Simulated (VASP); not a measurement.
Wanted: the native input for a VASP 6.6.1 run.

```
Task                   : single point
Functional             : r2SCAN
Potentials or basis    : VASP PAW PBE potentials, release 64 (Bi_d)
Cutoff                 : 550 eV
k mesh                 : 5 × 5 × 3
Occupations            : fermi-dirac, width 0.1 eV
Spin                   : no spin polarisation
Dipole correction      : no
Further INCAR settings : ALGO = Normal; EDIFF = 1e-06; NBANDS = 22
```

Bi:

```
Bi
1.0
     3.52373    0.00000    0.00000
    -1.76186    3.05164    0.00000
     0.00000    0.00000    5.79752
Bi
2
Direct
  0.33333 0.66667 0.25000
  0.66667 0.33333 0.75000
```

This isn't the form of Bi at room conditions, which is rhombohedral.

One way to write it, as run:

POSCAR

```
Bi
1.0
    3.5237269182      0.0000000000      0.0000000000
   -1.7618634591      3.0516370272      0.0000000000
    0.0000000000      0.0000000000      5.7975240373
Bi
2
Direct
    0.3333333333      0.6666666667      0.2500000000
    0.6666666667      0.3333333333      0.7500000000
```

INCAR.step1

```
  PREC = Accurate
  ENCUT = 550
  ISMEAR = -1
  SIGMA = 0.1
  LREAL = False
  LASPH = True
  NELM = 120
  NBANDS = 22
  GGA = PE
  ALGO = Normal
  EDIFF = 1E-5
  LWAVE = True
  LCHARG = False
  GGA_COMPAT = False
```

INCAR.step2

```
  PREC = Accurate
  ENCUT = 550
  EDIFF = 1E-6
  ISMEAR = -1
  SIGMA = 0.1
  LREAL = False
  LASPH = True
  NELM = 120
  ALGO = Normal
  ISIF = 2
  LWAVE = False
  LCHARG = False
  METAGGA = R2SCAN
  LMIXTAU = True
  NBANDS = 22
  ISTART = 1
  GGA_COMPAT = False
```

KPOINTS

```
Automatic mesh
0
Gamma
  5 5 3
```

Potentials or basis: VASP PAW PBE potentials, release 64 (Bi_d).

The run is started by

```bash
$ cat potpaw_PBE.64/Bi_d/POTCAR > POTCAR
$ cp INCAR.step1 INCAR
$ mpirun -np 1 vasp_std > vasp.out
$ cp INCAR.step2 INCAR
$ mpirun -np 1 vasp_std > vasp.out
```

It gave:

```
Pressure               : -0.8 GPa
Band gap on the k mesh : zero (bands 15 and 16 overlap by 5.44 eV)
```

Caveat: the k points lie up to 0.41 Å⁻¹ apart, too coarse for converged energies and pressures of a metal; the PAW data sets were made with another functional, which shifts forces and pressure a little; spin-orbit coupling is left out, which moves the levels of the heavy elements.

Wall time 62 s on 1 thread of Intel(R) Xeon(R) Processor (Emerald Rapids), on a shared host, peak memory 0.2 GiB.
